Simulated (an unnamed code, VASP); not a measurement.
## One calculation of HfC, two programs

```
Hf C
1.0
     0.00000    2.15860    2.15860
     2.15860    0.00000    2.15860
     2.15860    2.15860    0.00000
Hf C
1 1
Direct
  0.00000 0.00000 0.00000
  0.50000 0.50000 0.50000
```

Alike in both runs: task relaxation of cell and atoms; functional PBE; k mesh 16 × 16 × 16; occupations fermi-dirac, width 0.05 eV; no spin polarisation.

|  | VASP | unnamed code |
| --- | --- | --- |
| version | VASP 6.6.1 | unnamed code |
| potentials or method | VASP PAW PBE potentials, release 64 (Hf_pv, C) | PAW with the unnamed code's default frozen-core files, scalar-relativistic |
| plane-wave cutoff (eV) | 600 | 420 |
| valence electrons in the cell | 14 | 30 |

```csv
,VASP,unnamed code,unnamed code less VASP
relaxed volume (Å³/atom),12.54,12.58,+0.034
relaxed length of the cell vector where the two differ most in proportion (Å),3.286,3.289,+0.0030
```

VASP's potentials hold 14 valence electrons a cell and the unnamed code's 30, so a difference there can come from the potentials and not from the codes.

Neither program's run includes spin-orbit coupling. Noted on VASP's run: the volume moved by over 15 %.

Cost of the runs:

- unnamed code: 21 s of wall time on 1 thread of an Intel Xeon Platinum 8488C (Sapphire Rapids), started by `dft run input.yaml --threads 1 --pin off --max-ram 3584MiB --backend cpu --events-out ev --progress --plain --runs-dir out`.

Each run was timed once on a shared host, so it is rough. The unnamed code's time covers its whole relaxation, of 8 steps. The unnamed code was a development build. These times show the scale of the cost.
